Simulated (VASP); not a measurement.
# W (P6_3/mmc) in VASP: a series of runs, part 2 of 2

VASP 6.6.1.

## 4. Single point, r2SCAN

This run uses another cell than the first one, of 16.31 Å³/atom.

File POSCAR:

```
W
1.0
    2.7565853101      0.0000000000      0.0000000000
   -1.3782926551      2.3872729063      0.0000000000
    0.0000000000      0.0000000000      4.9555014515
W
2
Direct
    0.3333333333      0.6666666667      0.2500000000
    0.6666666667      0.3333333333      0.7500000000
```

File INCAR.step1:

```
SYSTEM = W
PREC = Accurate
ENCUT = 520
ISMEAR = -1
SIGMA = 0.1
LREAL = .False.
LASPH = .True.
NELM = 100
NBANDS = 21
GGA = PE
ALGO = Normal
EDIFF = 1E-4
LWAVE = .True.
LCHARG = .False.
```

File INCAR.step2:

```
SYSTEM = W
PREC = Accurate
ENCUT = 520
EDIFF = 1E-6
ISMEAR = -1
SIGMA = 0.1
LREAL = .False.
LASPH = .True.
NELM = 100
ALGO = Normal
ISIF = 2
LWAVE = .False.
LCHARG = .False.
METAGGA = R2SCAN
LMIXTAU = .True.
NBANDS = 21
ISTART = 1
```

File KPOINTS:

```
Automatic mesh
0
Gamma
  21 21 11
  0 0 0
```

Potentials or basis: VASP PAW PBE potentials, release 64 (W_sv).

The run is started by

```console
> cat potpaw_PBE.64/W_sv/POTCAR > POTCAR
> cp INCAR.step1 INCAR
> mpirun -np 1 vasp_std > vasp.out
> cp INCAR.step2 INCAR
> mpirun -np 1 vasp_std > vasp.out
```

OUTCAR:

```text
SYSTEM = W
   PREC = Accurate
   ENCUT = 520
   EDIFF = 1E-6
   ISMEAR = -1
   LREAL = .False.
   LASPH = .True.
   NELM = 100
   ISIF = 2
   METAGGA = R2SCAN
   ISTART = 1

 ion  position               nearest neighbor table
   1  0.333  0.667  0.250-   2 2.94   2 2.94   2 2.94   2 2.94   2 2.94   2 2.94
   2  0.667  0.333  0.750-   1 2.94   1 2.94   1 2.94   1 2.94   1 2.94   1 2.94

  LATTYP: Found a hexagonal cell.
 ALAT       =     2.7565853101
 C/A-ratio  =     1.7976956611

  Lattice vectors:

 A1 = (   2.7565853101,   0.0000000000,   0.0000000000)
 A2 = (  -1.3782926551,   2.3872729063,   0.0000000000)
 A3 = (   0.0000000000,   0.0000000000,   4.9555014515)

Analysis of symmetry for initial positions (statically):
=====================================================================
 Subroutine PRICEL returns:
 Original cell was already a primitive cell.

 Routine SETGRP: Setting up the symmetry group for a
 hexagonal supercell.

 Subroutine GETGRP returns: Found 24 space group operations
 (whereof 12 operations were pure point group operations)
 out of a pool of 24 trial point group operations.

The static configuration has the point symmetry D_3d.
 The point group associated with its full space group is D_6h.

Analysis of symmetry for dynamics (positions and initial velocities):
=====================================================================
 Subroutine PRICEL returns:
 Original cell was already a primitive cell.

 Routine SETGRP: Setting up the symmetry group for a
 hexagonal supercell.

 Subroutine GETGRP returns: Found 24 space group operations
 (whereof 12 operations were pure point group operations)
 out of a pool of 24 trial point group operations.

The dynamic configuration has the point symmetry D_3d.
[... 112 lines left out ...]
   NUPDOWN=      -1.0000    fix difference up-down
   EMIN   =  10.00;   EMAX   =-10.00  energy-range for DOS
   EFERMI =   0.00;   METHOD = LEGACY
   ISMEAR =    -1;   SIGMA  =   0.10  broadening in eV -4-tet -1-fermi 0-gaus
   EFERMI_NEDOS =   21; number of points for ismear=-14 and -15
   IALGO  =     38    algorithm
   IMIX   =      4    mixing-type and parameters
     AMIX     =   0.40;   BMIX     =  1.00
     AMIX_MAG =   1.60;   BMIX_MAG =  1.00
  volume/ion in A,a.u.               =      16.31       110.03
  Fermi-wavevector in a.u.,A,eV,Ry     =   1.555991  2.940397 32.941183  2.421109
  Thomas-Fermi vector in A             =   2.659852
   LORBIT       =      0    0 simple, 1 ext, 2 COOP (PROOUT), +10 PAW based schemes
   METAGGA = R2SCAN    functional components
   LHFCALC =     F    Hartree Fock is set to
   AEXX    =    0.0000 exact exchange contribution
   IVDW    =     0    specifies the selected vdW correction
   LEPSILON=     F    determine dielectric tensor
   LRPA    =     F    only Hartree local field effects (RPA)
 non-spin polarized calculation
  energy-cutoff  :      520.00
  volume of cell :       32.61
 maximum number of plane-waves:       894
 NGX is ok and might be reduce to    24

 number of electron      28.0000000 magnetization

 Free energy of the ion-electron system (eV)
  ---------------------------------------------------
  ext. energy  EPLUGINS =         0.00000000
  ---------------------------------------------------
  free energy    TOTEN  =      -101.59544650 eV

  energy without entropy =     -101.53718426  energy(sigma->0) =     -101.56631538

 E-fermi :  10.5517     XC(G=0): -14.7542

 val. band max:       10.5509547226   @ k =   0.0476   0.0000   0.2727
 cond. band min:      10.5527566508   @ k =   0.2857   0.2857   0.0909
 fundamental gap:      0.0018019283
 Fermi energy:        10.5516933730

 k-point     1 :       0.0000    0.0000    0.0000
  band No.  band energies     occupation
      1     -65.1681      2.00000
      2     -65.0882      2.00000
      3     -29.2724      2.00000
      4     -28.2981      2.00000
      5     -28.0613      2.00000
      6     -28.0613      2.00000
[... 565 lines left out ...]
     20      19.1345      0.00000
     21      19.1452      0.00000

 [... further k-points ...]

------------------------ aborting loop because EDIFF is reached ----------------------------------------

  FORCE on cell =-STRESS in cart. coord.  units (eV):
  Direction    XX          YY          ZZ          XY          YZ          ZX
  --------------------------------------------------------------------------------------
  -------------------------------------------------------------------------------------
  Total        0.2535681      0.2535681      0.1795540     -0.0000000     -0.0000000      0.0000000
  in kB       12.4578768     12.4578768      8.8215413     -0.0000000     -0.0000000      0.0000000
  external PRESSURE =      11.2457650 kB  Pullay stress =       0.0000000 kB

 VOLUME and BASIS-vectors are now :
 -----------------------------------------------------------------------------
  energy-cutoff  :      520.00
  volume of cell :       32.61
      direct lattice vectors                 reciprocal lattice vectors
     2.756585310  0.000000000  0.000000000     0.362767659  0.209444006  0.000000000
    -1.378292655  2.387272906  0.000000000     0.000000000  0.418888011  0.000000000
     0.000000000  0.000000000  4.955501451     0.000000000  0.000000000  0.201795925

 POSITION                                       TOTAL-FORCE (eV/Angst)
 -----------------------------------------------------------------------------------
     -0.00000      1.59152      1.23888         0.000000      0.000000      0.000000
      1.37829      0.79576      3.71663        -0.000000     -0.000000      0.000000
 -----------------------------------------------------------------------------------
    total drift:                               -0.000000      0.000000     -0.000000

  FREE ENERGIE OF THE ION-ELECTRON SYSTEM (eV)
  ---------------------------------------------------
  free  energy   TOTEN  =      -101.5954464992 eV

  energy  without entropy=     -101.5371842639  energy(sigma->0) =     -101.56631538
```

OUTCAR.step1:

```text
SYSTEM = W
   PREC = Accurate
   ENCUT = 520
   ISMEAR = -1
   LREAL = .False.
[... 801 lines left out ...]
     -0.00000      1.59152      1.23888         0.000000     -0.000000      0.000000
      1.37829      0.79576      3.71663         0.000000      0.000000      0.000000
 -----------------------------------------------------------------------------------
    total drift:                               -0.000000      0.000000     -0.000000

  FREE ENERGIE OF THE ION-ELECTRON SYSTEM (eV)
  ---------------------------------------------------
  free  energy   TOTEN  =       -24.9318983713 eV

  energy  without entropy=      -24.8666802199  energy(sigma->0) =      -24.89928930
```

Wall time 6.3 min (1 thread of Intel Xeon Platinum 8488C (Sapphire Rapids), shared host); peak memory 0.28 GiB.

What came out:

- Free energy: -101.5954 eV
- Pressure: 1.1 GPa
- Band gap on the k mesh: zero (bands 14 and 15 overlap by 1.90 eV)

Levels at points of the mesh, in eV from the Fermi level:
| k point | band 11 | band 12 | band 13 | band 14 | band 15 | band 16 | band 17 | band 18 |
| --- | --- | --- | --- | --- | --- | --- | --- | --- |
| (0.00, 0.00, 0.00) | -1.97 | -0.62 | -0.44 | -0.44 | 0.14 | 0.14 | 2.31 | 2.31 |

Caveat: the PAW data sets were made with another functional, which shifts forces and pressure a little; spin-orbit coupling is left out, which moves the levels of the heavy elements.

## 5. Single point, r2SCAN0

This run uses another cell than the first one, of 16.31 Å³/atom.

File POSCAR:

```
W
1.0
    2.7565853102      0.0000000000      0.0000000000
   -1.3782926551      2.3872729063      0.0000000000
    0.0000000000      0.0000000000      4.9555014514
W
2
Direct
    0.3333333333      0.6666666667      0.2500000000
    0.6666666667      0.3333333333      0.7500000000
```

File INCAR.step1:

```
SYSTEM = W
  PREC = Accurate
  ENCUT = 520
  EDIFF = 1E-5
  ISMEAR = -1
  SIGMA = 0.1
  LREAL = .False.
  LASPH = .True.
  NELM = 60
  ALGO = Normal
  ISIF = 2
  LWAVE = .True.
  GGA = PE
  NBANDS = 21
  KPAR = 2
```

File INCAR.step2:

```
SYSTEM = W
  PREC = Accurate
  ENCUT = 520
  EDIFF = 1E-6
  ISMEAR = -1
  SIGMA = 0.1
  LREAL = .False.
  LASPH = .True.
  NELM = 60
  ALGO = Normal
  ISIF = 2
  LWAVE = .False.
  LCHARG = .True.
  METAGGA = R2SCAN
  LHFCALC = .True.
  AEXX = 0.25
  LMIXTAU = .True.
  PRECFOCK = Normal
  LVHAR = .True.
  ISTART = 1
  NBANDS = 21
  KPAR = 2
```

File KPOINTS:

```
Automatic mesh
0
Gamma
  7 7 4
  0 0 0
```

The run is started by

```console
> cat potpaw_PBE.64/W_sv/POTCAR > POTCAR
> cp INCAR.step1 INCAR
> mpirun -np 2 vasp_std > vasp.out
> cp INCAR.step2 INCAR
> mpirun -np 2 vasp_std > vasp.out
```

Run time: 47 min. Hardware: 2 MPI ranks of Intel Xeon Platinum 8488C (Sapphire Rapids), shared host; peak memory 0.17 GiB.

It converged, with:

- Free energy: -89.6119 eV
- Pressure: -3.7 GPa
- Band gap on the k mesh: zero (bands 14 and 15 overlap by 1.68 eV)

Stress tensor (GPa, compression positive):
```
-7.26  0.00  0.00
 0.00 -7.26  0.00
 0.00  0.00  3.31
```

Levels at points of the mesh, in eV from the Fermi level:
| k point | band 12 | band 13 | band 14 | band 15 | band 16 | band 17 |
| --- | --- | --- | --- | --- | --- | --- |
| (0.00, 0.00, 0.00) | -1.49 | -0.79 | -0.79 | 0.36 | 0.36 | 3.28 |
| (0.00, 0.00, 0.50) | -3.44 | -0.70 | -0.70 | -0.70 | -0.70 | 4.87 |

Caveat: the k points lie up to 0.38 Å⁻¹ apart, too coarse for converged energies and pressures of a metal; the PAW data sets were made with another functional, which shifts forces and pressure a little; spin-orbit coupling is left out, which moves the levels of the heavy elements.

## 6. Overview

| level | cell | k mesh | grid for exact exchange (PRECFOCK) | share of exact exchange | gap on the mesh (eV) | pressure (GPa) |
| --- | --- | --- | --- | --- | --- | --- |
| r2SCAN | a = 2.828, b = 2.828, c = 5.084 Å, angles 90.0, 90.0, 120.0°, 2 atoms | 15 × 15 × 7 | - | - | none | -18.6 |
| r2SCAN | a = 2.863, b = 2.863, c = 5.146 Å, angles 90.0, 90.0, 120.0°, 2 atoms | 15 × 15 × 7 | - | - | none | -25.9 |
| r2SCAN | a = 2.757, b = 2.757, c = 4.956 Å, angles 90.0, 90.0, 120.0°, 2 atoms | 21 × 21 × 11 | - | - | none | 1.1 |
| r2SCAN0 | a = 2.757, b = 2.757, c = 4.956 Å, angles 90.0, 90.0, 120.0°, 2 atoms | 7 × 7 × 4 | Normal | 0.25 | none | -3.7 |

Alike in all rows: task single point; potentials or basis VASP PAW PBE potentials, release 64 (W_sv); no spin polarisation; cutoff (eV) 520; smearing fermi-dirac 0.1 eV.

Caveats: some runs use coarse meshes; the PAW data sets were made with another functional, which shifts forces and pressure a little; spin-orbit coupling is left out, which moves the levels of the heavy elements; the cell stands under tension (at least some runs); the stress differs along the axes, from -28 to -22 GPa (at least some runs).

Absolute energies hang on the potentials; compare differences alone.

The gap in the log of VASP goes by the Fermi energy; the results here count the filled bands.